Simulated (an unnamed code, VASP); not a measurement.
One calculation of K2AlS5, two programs

```xyz
8
Lattice="6.6126 0.0000 0.0000 0.0000 6.6126 0.0000 0.0000 0.0000 4.1006" Properties=species:S:1:pos:R:3 pbc="T T T"
K     0.0000    3.3063    2.0503
K     3.3063    0.0000    2.0503
Al    0.0000    0.0000    0.0000
S     0.0000    0.0000    2.0503
S     1.4482    1.4482    0.0000
S     5.1644    1.4482    0.0000
S     5.1644    5.1644    0.0000
S     1.4482    5.1644    0.0000
```

Alike in both runs: task single point; functional PBE; k mesh 3 × 3 × 5; occupations gaussian, width 0.0229 eV; no spin polarisation.

```csv
,VASP,unnamed code
version,VASP 6.6.1,unnamed code
potentials or method,"VASP PAW PBE potentials, release 64 (K_sv, Al, S)",PAW plane waves
plane-wave cutoff (eV),500,420
valence electrons in the cell,51,51
```

|  | VASP | unnamed code | unnamed code less VASP |
| --- | --- | --- | --- |
| gap on the k mesh at the Fermi level (eV) | none | none | - |
| pressure (GPa) | 19.8 | 19.9 | +0.04 |
| traceless stress, the component that is largest in VASP (GPa) | 0.78 | 0.76 | -0.026 |
| rms of the force components (eV/Å) | 1.742 | 1.750 | +0.0080 |

Atom by atom the forces differ by 0.008 eV/Å (rms over components). A gap of «none» marks a metal or a gap that the smearing closes. With one functional, cell and mesh, what is left measures potentials, basis and numerics.

How long it took:

- unnamed code: 3.9 s of wall time on 1 thread of an Arm Neoverse V2, started by `dft run input.yaml --threads 1 --pin off --max-ram 2560MiB --backend cpu --events-out ev --progress --plain --runs-dir out`.

Each run was timed once on a host shared with other jobs, which can slow it. A run may also have computed things that aren't shown. The unnamed code was a development build. These times show the scale of the cost.
